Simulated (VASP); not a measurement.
# CuO (C2/c) in VASP: single point with PBE+U

Aim: the single point of CuO with PBE+U.

Everything below comes from runs of VASP 6.6.1. Logs are shortened: lines on timing, memory, paths and dates and some standing lists are left out, and cuts for length are marked.

### Step 1. The cell of the first run

Symmetry: C2/c, No. 15, monoclinic system. The conventional cell has a = 4.684 Å, b = 3.423 Å, c = 5.129 Å, α = 90.00°, β = 99.54°, γ = 90.00°. Within 2.6 Å of Cu (site symmetry -1) lie 4 O at 1.95 to 1.96 Å. O (site symmetry 2) has 6 Cu at 1.95 to 2.78 Å and 6 O at 2.62 to 2.90 Å within 3.0 Å.

### Step 2. Single point, PBE+U, collinear spin

INCAR reads:

```
SYSTEM = CuO
ALGO = Normal
EDIFF = 1E-6
ENCUT = 520
GGA = PE
ISIF = 2
ISMEAR = 0
ISPIN = 2
LASPH = .True.
LCHARG = .False.
LDAU = .True.
LDAUJ = 0 0
LDAUL = 2 -1
LDAUPRINT = 1
LDAUTYPE = 2
LDAUU = 12 0
LMAXMIX = 4
LORBIT = 11
LREAL = Auto
LWAVE = .False.
MAGMOM = 1 1 -1 -1 -1 -1 1 1 0 0 0 0 0 0 0 0
NBANDS = 86
NELM = 150
PREC = Accurate
SIGMA = 0.02
```

KPOINTS reads:

```
k-points
0
Gamma
  3 6 3
  0 0 0
```

POSCAR reads:

```
CuO
1.0
    3.8339394260      0.0000000000      5.0580666287
    0.0000000000      3.4230000000      0.0000000000
   -5.5340605740      0.0000000000      5.0580666287
Cu O
8 8
Direct
    0.1250000000      0.2500000000      0.8750000000
    0.6250000000      0.2500000000      0.3750000000
    0.3750000000      0.7500000000      0.6250000000
    0.8750000000      0.7500000000      0.1250000000
    0.3750000000      0.7500000000      0.1250000000
    0.8750000000      0.7500000000      0.6250000000
    0.1250000000      0.2500000000      0.3750000000
    0.6250000000      0.2500000000      0.8750000000
    0.1250000000      0.4184000000      0.1250000000
    0.6250000000      0.4184000000      0.6250000000
    0.3750000000      0.9184000000      0.8750000000
    0.8750000000      0.9184000000      0.3750000000
    0.3750000000      0.5816000000      0.3750000000
    0.8750000000      0.5816000000      0.8750000000
    0.1250000000      0.0816000000      0.6250000000
    0.6250000000      0.0816000000      0.1250000000
```

Potentials or basis: VASP PAW PBE potentials, release 64 (Cu, O).

Command:

```console
> cat potpaw_PBE.64/Cu/POTCAR potpaw_PBE.64/O/POTCAR > POTCAR
> mpirun -np 1 vasp_std > vasp.out
```

OUTCAR:

```text
SYSTEM = CuO
   EDIFF = 1E-6
   ENCUT = 520
   GGA = PE
   ISIF = 2
   ISMEAR = 0
   ISPIN = 2
   LASPH = .True.
   LORBIT = 11
   LREAL = Auto
   NELM = 150
   PREC = Accurate

 ion  position               nearest neighbor table
   1  0.125  0.250  0.875-  11 1.95  14 1.95   9 1.96  15 1.96
   2  0.625  0.250  0.375-  12 1.95  13 1.95  10 1.96  16 1.96
   3  0.375  0.750  0.625-  10 1.95  15 1.95  13 1.96  11 1.96
   4  0.875  0.750  0.125-   9 1.95  16 1.95  14 1.96  12 1.96
   5  0.375  0.750  0.125-   9 1.95  16 1.95  13 1.96  11 1.96
   6  0.875  0.750  0.625-  10 1.95  15 1.95  14 1.96  12 1.96
[... 8 lines left out ...]
  15  0.125  0.082  0.625-   3 1.95   6 1.95   1 1.96   7 1.96
  16  0.625  0.082  0.125-   4 1.95   5 1.95   2 1.96   8 1.96

  LATTYP: Found a simple monoclinic cell.
 ALAT       =     6.3468992069
 B/A-ratio  =     0.5393184748
 C/A-ratio  =     1.1812577410
 COS(beta)  =    -0.0917685647

  Lattice vectors:

 A1 = (   3.8339394260,   0.0000000000,   5.0580666287)
 A2 = (   0.0000000000,  -3.4230000000,   0.0000000000)
 A3 = (   5.5340605740,   0.0000000000,  -5.0580666287)

Analysis of symmetry for initial positions (statically):
=====================================================================
 Subroutine PRICEL returns following result:

  LATTYP: Found a base centered monoclinic cell.
 ALAT       =     4.6840000000
 B/A-ratio  =     0.7307856533
 C/A-ratio  =     1.0950042699
 COS(beta)  =    -0.1657361228
[... 12 lines left out ...]
 Subroutine GETGRP returns: Found  4 space group operations
 (whereof  2 operations were pure point group operations)
 out of a pool of  4 trial point group operations.

The static configuration has the point symmetry S_2 .
 The point group associated with its full space group is C_2h.

Analysis of symmetry for dynamics (positions and initial velocities):
=====================================================================
 Subroutine PRICEL returns following result:

  LATTYP: Found a base centered monoclinic cell.
 ALAT       =     4.6840000000
 B/A-ratio  =     0.7307856533
 C/A-ratio  =     1.0950042699
 COS(beta)  =    -0.1657361228
[... 12 lines left out ...]
 Subroutine GETGRP returns: Found  4 space group operations
 (whereof  2 operations were pure point group operations)
 out of a pool of  4 trial point group operations.

The dynamic configuration has the point symmetry S_2 .
 The point group associated with its full space group is C_2h.

Analysis of structural, dynamic, and magnetic symmetry:
=====================================================================
 Subroutine PRICEL returns following result:

  LATTYP: Found a base centered monoclinic cell.
 ALAT       =     4.6840000000
[... 433 lines left out ...]
  free energy    TOTEN  =       -57.83930653 eV

  energy without entropy =      -57.83930653  energy(sigma->0) =      -57.83930653

 E-fermi :   4.8220     XC(G=0): -11.8186

 val. band max:        4.6724110227   @ k =   0.0000   0.0000   0.0000
 cond. band min:       6.8858213959   @ k =   0.0000   0.0000   0.0000
 fundamental gap:      2.2134103732
 Fermi energy:         4.8220220575

 spin component 1

 k-point     1 :       0.0000    0.0000    0.0000
  band No.  band energies     occupation
      1     -13.7641      1.00000
      2     -12.9188      1.00000
      3     -12.7558      1.00000
      4     -12.6521      1.00000
      5     -12.5124      1.00000
      6     -12.3295      1.00000
[... 1649 lines left out ...]
     79      11.7613      0.00000
     80      11.8227      0.00000
 Fermi energy:         4.8220220575

 spin component 2

 k-point     1 :       0.0000    0.0000    0.0000
  band No.  band energies     occupation
      1     -13.7641      1.00000
      2     -12.9188      1.00000
      3     -12.7558      1.00000
      4     -12.6521      1.00000
      5     -12.5124      1.00000
      6     -12.3295      1.00000
[... 1649 lines left out ...]
     79      11.7613      0.00000
     80      11.8227      0.00000
 [bands above 80 left out]

------------------------ aborting loop because EDIFF is reached ----------------------------------------

  FORCE on cell =-STRESS in cart. coord.  units (eV):
  Direction    XX          YY          ZZ          XY          YZ          ZX
  --------------------------------------------------------------------------------------
  -------------------------------------------------------------------------------------
  Total       -0.4207289     -1.6733337     -0.3686368      0.0000000      0.0000000      0.9169120
  in kB       -4.1559914    -16.5293134     -3.6414219      0.0000000      0.0000000      9.0573243
  external PRESSURE =      -8.1089089 kB  Pullay stress =       0.0000000 kB

 VOLUME and BASIS-vectors are now :
 -----------------------------------------------------------------------------
  energy-cutoff  :      520.00
  volume of cell :      162.20
      direct lattice vectors                 reciprocal lattice vectors
     3.833939426  0.000000000  5.058066629     0.106746371  0.000000000  0.116791835
     0.000000000  3.423000000  0.000000000     0.000000000  0.292141396  0.000000000
    -5.534060574  0.000000000  5.058066629    -0.106746371  0.000000000  0.080912164

 POSITION                                       TOTAL-FORCE (eV/Angst)
 -----------------------------------------------------------------------------------
     -4.36306      0.85575      5.05807         0.000000     -0.000000     -0.000000
      0.32094      0.85575      5.05807         0.000000     -0.000000     -0.000000
     -2.02106      2.56725      5.05807         0.000000     -0.000000     -0.000000
      2.66294      2.56725      5.05807         0.000000     -0.000000     -0.000000
      0.74597      2.56725      2.52903         0.000000     -0.000000     -0.000000
     -0.10409      2.56725      7.58710         0.000000     -0.000000     -0.000000
[... 8 lines left out ...]
     -2.97955      0.27932      3.79355        -0.000000      0.151678      0.000000
      1.70445      0.27932      3.79355         0.000000      0.151678      0.000000
 -----------------------------------------------------------------------------------
    total drift:                               -0.000000      0.000000      0.000000

  FREE ENERGIE OF THE ION-ELECTRON SYSTEM (eV)
  ---------------------------------------------------
  free  energy   TOTEN  =       -57.8393065270 eV

  energy  without entropy=      -57.8393065270  energy(sigma->0) =      -57.83930653

 total charge

# of ion       s       p       d       tot
------------------------------------------
    1        0.377   0.403   9.146   9.927
    2        0.377   0.403   9.146   9.927
    3        0.377   0.403   9.146   9.927
    4        0.377   0.403   9.146   9.927
    5        0.377   0.403   9.146   9.927
    6        0.377   0.403   9.146   9.927
[... 8 lines left out ...]
   15        1.551   3.484   0.000   5.034
   16        1.551   3.484   0.000   5.034
--------------------------------------------------
tot         15.426  31.094  73.171 119.690

 magnetization (x)

# of ion       s       p       d       tot
------------------------------------------
    1        0.003   0.005   0.854   0.863
    2        0.003   0.005   0.854   0.863
    3       -0.003  -0.005  -0.854  -0.863
    4       -0.003  -0.005  -0.854  -0.863
    5       -0.003  -0.005  -0.854  -0.863
    6       -0.003  -0.005  -0.854  -0.863
[... 8 lines left out ...]
   15        0.001  -0.003   0.000  -0.002
   16        0.001  -0.003   0.000  -0.002
--------------------------------------------------
tot          0.000   0.000   0.000   0.000
```

OSZICAR:

```text
N       E                     dE             d eps       ncg     rms          rms(c)
DAV:   1     0.196723957586E+04    0.19672E+04   -0.59042E+04  7114   0.268E+03
DAV:   2     0.483131569951E+03   -0.14841E+04   -0.13871E+04  6880   0.687E+02
DAV:   3     0.167603628751E+02   -0.46637E+03   -0.44298E+03  7008   0.319E+02
[... 21 lines left out ...]
DAV:  25    -0.578392994441E+02   -0.27903E-05   -0.27797E-06  6412   0.575E-02    0.217E-03
DAV:  26    -0.578393018385E+02   -0.23944E-05   -0.34914E-06  7218   0.621E-02    0.303E-03
DAV:  27    -0.578393040118E+02   -0.21732E-05   -0.79791E-06  8432   0.398E-02    0.283E-03
DAV:  28    -0.578393058908E+02   -0.18790E-05   -0.32748E-06  5596   0.627E-02    0.227E-03
DAV:  29    -0.578393065270E+02   -0.63617E-06   -0.35556E-06  7110   0.422E-02
   1 F= -.57839307E+02 E0= -.57839307E+02  d E =-.104118E-27  mag=    -0.0000
```

stdout:

```text
POSCAR found type information on POSCAR CuO
 POSCAR found :  2 types and      16 ions
 scaLAPACK will be used
 LDA part: xc-table for (Slater+PW92), standard interpolation
 POSCAR, INCAR and KPOINTS ok, starting setup
 FFT: planning ... GRIDC
 FFT: planning ... GRID_SOFT
 FFT: planning ... GRID
 WAVECAR not read
 entering main loop
```

It took 48 min on 1 thread of Oxide Virtual Turin-like, shared host; peak memory 0.51 GiB.

Results:

```yaml
Free_energy: -57.8393 eV
Pressure: -0.8 GPa
Largest_force: 0.152 eV/Å
Band_gap_on_the_k_mesh: 2.21 eV
Net_moment: 0.00 μB per cell
Site_moments: Cu +0.86, -0.86 (each value once); O -0.00, +0.00 (each value once) μB
Valence_electrons_inside_the_program's_atomic_spheres: Cu 9.93; O 5.03
```

Forces in eV/Å, atoms in the order of the input:
```
Cu   0.000  0.000  0.000
Cu   0.000  0.000  0.000
Cu   0.000  0.000  0.000
Cu   0.000  0.000  0.000
Cu   0.000  0.000  0.000
Cu   0.000  0.000  0.000
Cu   0.000  0.000  0.000
Cu   0.000  0.000  0.000
O    0.000 -0.152  0.000
O    0.000 -0.152  0.000
O    0.000 -0.152  0.000
O    0.000 -0.152  0.000
O    0.000  0.152  0.000
O    0.000  0.152  0.000
O    0.000  0.152  0.000
O    0.000  0.152  0.000
```

Eigenvalues of the final occupation matrices:
```
    site  spin  trace               eigenvalues
site 1 d     1   5.01  0.98 0.99 0.99 0.99 1.06
site 1 d     2   4.16  0.21 0.98 0.99 0.99 0.99
site 2 d     1   5.01  0.98 0.99 0.99 0.99 1.06
site 2 d     2   4.16  0.21 0.98 0.99 0.99 0.99
site 3 d     1   4.16  0.21 0.98 0.99 0.99 0.99
site 3 d     2   5.01  0.98 0.99 0.99 0.99 1.06
site 4 d     1   4.16  0.21 0.98 0.99 0.99 0.99
site 4 d     2   5.01  0.98 0.99 0.99 0.99 1.06
site 5 d     1   4.16  0.21 0.98 0.99 0.99 0.99
site 5 d     2   5.01  0.98 0.99 0.99 0.99 1.06
site 6 d     1   4.16  0.21 0.98 0.99 0.99 0.99
site 6 d     2   5.01  0.98 0.99 0.99 0.99 1.06
```
